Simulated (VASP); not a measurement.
Here is a VASP 6.6.1 calculation.

INCAR

```
PREC     = Accurate       # precision mode
ENCUT    = 600            # plane-wave cutoff, eV
EDIFF    = 1E-6           # SCF threshold, eV
ISMEAR   = 0              # smearing method
SIGMA    = 0.05           # smearing width, eV
LREAL    = F              # projectors in reciprocal space
LASPH    = T              # aspherical terms in the spheres
NELM     = 150            # most SCF steps
ALGO     = Normal         # electronic algorithm
ISIF     = 4              # what is computed and relaxed
LWAVE    = F              # write WAVECAR
LCHARG   = F              # write CHGCAR
ISPIN    = 2              # spin polarisation
MAGMOM   = 2.74 -2.74 -2.74 2.74 0 0 0 0 0 0 # initial moments
LORBIT   = 11             # projections on sites
LMAXMIX  = 4              # l up to which the mixer works
LDAU     = T              # DFT+U
LDAUTYPE = 2            
LDAUL    = 2 -1           # shell
LDAUU    = 3.7 0          # U, eV
LDAUJ    = 0 0          
LDAUPRINT= 1            
GGA      = PE             # functional
IBRION   = 2              # ionic algorithm
NSW      = 60             # ionic steps
EDIFFG   = -0.01          # ionic threshold
```

Contents of KPOINTS:

```
regular mesh
0
Gamma
  4 4 4
```

Contents of POSCAR:

```
Cr2O3
1.0
    2.5375476556      1.4650538220      4.6153370730
   -2.5375476556      1.4650538220      4.6153370730
    0.0000000000     -2.9301076441      4.6153370730
Cr O
4 6
Direct
    0.3481943529      0.3481943529      0.3481943529
    0.1518056470      0.1518056470      0.1518056470
    0.6518056470      0.6518056470      0.6518056470
    0.8481943529      0.8481943529      0.8481943529
    0.5531213384      0.9468786604      0.2500000013
    0.2500000013      0.5531213384      0.9468786604
    0.9468786604      0.2500000013      0.5531213384
    0.4468786604      0.0531213384      0.7500000013
    0.7500000013      0.4468786604      0.0531213384
    0.0531213384      0.7500000013      0.4468786604
```

Potentials or basis: VASP PAW PBE potentials, release 64 (Cr_pv, O).

Run with:

```sh
$ cat potpaw_PBE.64/Cr_pv/POTCAR potpaw_PBE.64/O/POTCAR > POTCAR
$ mpirun -np 1 vasp_std > vasp.out
```

(1) What does it give for the band gap on the k mesh?

(2) Predict the net moment.

## Answers

(1) 3.11 eV (least direct gap 3.11 eV).

(2) 0.00 μB per cell.

Cost: the PBE+U cell relaxation behind this (10 atoms in its input) took 22 min of wall time on one MPI rank of virtual AMD Turin. The host was shared with other jobs.
